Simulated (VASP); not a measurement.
Set up this calculation in VASP 6.6.1, as the native input.

- Task: single point
- Functional: PBE
- Potentials or basis: VASP PAW PBE potentials, release 64 (Ta_pv)
- Cutoff: 520 eV
- k mesh: 6 × 6 × 6
- Occupations: gaussian, width 0.1 eV
- Spin: no spin polarisation
- Dipole correction: no
- Further INCAR settings: ALGO = Normal; EDIFF = 1e-06; NBANDS = 18

The structure of Ta lies in POSCAR:

```
Ta
1.0
    3.3768579753      0.0000000000      0.0000000000
    0.0000000000      3.3768579753      0.0000000000
    0.0000000000      0.0000000000      3.4360506628
Ta
2
Direct
    0.5000000000      0.0000000000      0.7407779287
    0.0000000000      0.5000000000      0.2592220713
```

This cell differs from its parent crystal: atoms taken out.

These files were run (other wordings do the same):

INCAR

```
  ALGO = Normal
  EDIFF = 1E-6
  ENCUT = 520
  GGA = PE
  ISIF = 2
  ISMEAR = 0
  LASPH = True
  LCHARG = False
  LREAL = False
  LWAVE = False
  NBANDS = 18
  NELM = 60
  PREC = Accurate
  SIGMA = 0.1
```

KPOINTS

```
k-points
0
Gamma
  6 6 6
```

Potentials or basis: VASP PAW PBE potentials, release 64 (Ta_pv).

Run with:

```bash
$ cat potpaw_PBE.64/Ta_pv/POTCAR > POTCAR
$ mpirun -np 1 vasp_std > vasp.out
```

It gave:

| Quantity | Value |
| --- | --- |
| Pressure | -11.1 GPa |
| Largest force | 0.407 eV/Å |
| Band gap on the k mesh | zero (bands 11 and 12 overlap by 2.40 eV) |

Caveat: the cell differs from its parent crystal (atoms taken out); the cell stands under tension; spin-orbit coupling is left out, which moves the levels of the heavy elements.

Run time: 9.5 s on 1 thread of Intel(R) Xeon(R) 6975P-C (Granite Rapids) (shared host), peak memory 0.16 GiB.
